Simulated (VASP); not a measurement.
Runs of VASP 6.6.1 on Ti. The structure is cubic, space group Fm-3m (No. 225). The conventional cell has a = 4.270 Å, b = 4.270 Å, c = 4.270 Å, α = 90.00°, β = 90.00°, γ = 90.00°. Ti (site symmetry m-3m) has 12 Ti at 3.02 Å within 4.0 Å. This isn't the form of Ti at room conditions, which is hcp.

```tsv
fixed moment (μB)	pressure (GPa)	moment (μB)
1.0	-8.1	1.00
0.125	-10.0	0.12
0.75	(b)	0.75
0.625	(a)	0.62
0.5	-9.6	0.50
```

Alike in all rows: task single point; level PBE; potentials or basis VASP PAW PBE potentials, release 64 (Ti_sv); spin collinear; cell as given; k mesh 20 × 20 × 20; cutoff (eV) 520; smearing gaussian 0.15 eV.

Q: Estimate the missing entries.

A: (a) -9.3; (b) -8.9.

Caveats: the cell stands under tension; the total moment is fixed, so each spin has its own Fermi level and the state may be an excited one.

Time and hardware: 5 timed runs behind this (PBE single point) took 3.1 to 4 min of wall time each (median 3.7 min), on one MPI rank of Intel Xeon Platinum 8375C (Ice Lake). Launch command: `mpirun -np 1 vasp_std > vasp.out`. The hosts were shared with other jobs.
